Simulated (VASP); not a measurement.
TlBr:

```
Tl Br
1.0
     4.00079    0.00000    0.00000
     0.00000    4.00079    0.00000
     0.00000    0.00000    4.00079
Tl Br
1 1
Direct
  0.00000 0.00000 0.00000
  0.50000 0.50000 0.50000
```

Base run:

```yaml
Program: VASP 6.6.1
Functional: PBE
Potentials_or_basis: VASP PAW PBE potentials, release 64 (Tl_d, Br)
Cutoff: 500 eV
k_mesh: 5 × 5 × 5
Occupations: fermi-dirac, width 0.1 eV
Spin: no spin polarisation
```

Its results: band gap on the k mesh 2.63 eV (least direct gap 2.66 eV); pressure 0.8 GPa.

Q: The run is repeated on the same cell with these changes: k mesh from 5 × 5 × 5 to 8 × 8 × 8. What comes out?

A: Band gap on the k mesh 1.90 eV; pressure 0.8 GPa.

Caveats: spin-orbit coupling is left out, which moves the levels of the heavy elements; an odd mesh through Γ misses points on the zone boundary, where band edges can lie (at least some runs).

Of two timed runs behind this (PBE single point; inputs of 2 atoms), the shorter took 8.3 s of wall time and the longer 20 s, on one MPI rank of AMD EPYC 7R13 (Zen 3). Launch command: `mpirun -np 1 vasp_std > vasp.out`. The hosts were shared with other jobs, which can slow a run.
